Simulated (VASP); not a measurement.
MoS2:

```xyz
6
Lattice="3.1610 0.0000 0.0000 -1.5805 2.7375 0.0000 0.0000 0.0000 12.2950" Properties=species:S:1:pos:R:3 pbc="T T T"
Mo    0.0000    1.8250    3.0737
Mo    1.5805    0.9125    9.2212
S     0.0000    1.8250    7.7151
S     1.5805    0.9125    1.5676
S     0.0000    1.8250   10.7274
S     1.5805    0.9125    4.5799
```

- Program: VASP 6.6.1
- Task: relaxation of the atoms
- Functional: PBE
- Potentials or basis: VASP PAW PBE potentials, release 64 (Mo_sv, S)
- Cutoff: 520 eV
- k mesh: 12 × 12 × 3
- Occupations: gaussian, width 0.01 eV
- Spin: no spin polarisation

At the start: pressure 8.7 GPa; volume 17.73 Å³/atom.

Q: How do energy, volume and symmetry change on relaxing?

A: Over 3 steps the energy falls by 22.3 meV/atom at a fixed cell; space group P6_3/mmc (No. 194, to 0.1 Å) before and after.

The path:
```
step  energy change (eV)  largest force (eV/Å)  pressure (GPa)
   1              0.0000                1.1977            8.71
   2             -0.1339                0.0097            2.76
   3             -0.1339                0.0002            2.81
```

Final structure:
```xyz
6
Lattice="3.1610 0.0000 0.0000 -1.5805 2.7375 0.0000 0.0000 0.0000 12.2950" Properties=species:S:1:pos:R:3 pbc="T T T"
Mo    0.0000    1.8250    3.0737
Mo    1.5805    0.9125    9.2212
S     0.0000    1.8250    7.6578
S     1.5805    0.9125    1.5103
S     0.0000    1.8250   10.7847
S     1.5805    0.9125    4.6372
```

Caveat: this functional lacks dispersion, which binds layers or chains, so the pressure and a relaxed spacing across them are unreliable.

Run time: the PBE relaxation behind this (6 atoms in its input) took 5 min (wall time) on one MPI rank of Intel Xeon (Emerald Rapids). Launch command: `mpirun -np 1 vasp_std > vasp.out`. The host was shared, so the time is rough.
